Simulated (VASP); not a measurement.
Set up this calculation in VASP 6.6.1, as the native input.

| Property | Result |
| --- | --- |
| Task | single point |
| Functional | PBE |
| Potentials or basis | VASP PAW PBE potentials, release 64 (Si, O) |
| Cutoff | 600 eV |
| k mesh | 6 × 6 × 8 |
| Occupations | gaussian, width 0.1 eV |
| Spin | no spin polarisation |
| Dipole correction | no |
| Further INCAR settings | ALGO = Normal; EDIFF = 1e-06; NBANDS = 25 |

The structure of SiO2 lies in POSCAR:

```
SiO2
1.0
    4.2324967003      0.0000000000      0.0000000000
    0.0000000000      4.2324967003      0.0000000000
    0.0000000000      0.0000000000      2.6916670314
Si O
2 4
Direct
    0.0000000000      0.0000000000      0.0000000000
    0.5000000000      0.5000000000      0.5000000000
    0.3069928202      0.3069928202      0.0000000000
    0.6930071798      0.6930071798      0.0000000000
    0.1930071798      0.8069928202      0.5000000000
    0.8069928202      0.1930071798      0.5000000000
```

The input as run:

INCAR

```
SYSTEM = SiO2
PREC = Accurate ; ENCUT = 600
EDIFF = 1E-6 ; ISMEAR = 0
SIGMA = 0.1 ; LREAL = .FALSE.
LASPH = .TRUE. ; NELM = 120
ALGO = Normal ; ISIF = 2
LWAVE = .FALSE. ; LCHARG = .FALSE.
GGA = PE ; NBANDS = 25
GGA_COMPAT = .FALSE.
```

KPOINTS

```
regular mesh
0
G
  6 6 8
  0 0 0
```

Potentials or basis: VASP PAW PBE potentials, release 64 (Si, O).

Run with:

```bash
$ cat potpaw_PBE.64/Si/POTCAR potpaw_PBE.64/O/POTCAR > POTCAR
$ mpirun -np 1 vasp_std > vasp.out
```

It gave:

```yaml
Pressure: 0.1 GPa
Largest_force: 0.037 eV/Å
Band_gap_on_the_k_mesh: 5.04 eV
```

It took 82 s on 1 thread of Intel Xeon 8481C (shared host), peak memory 0.2 GiB.
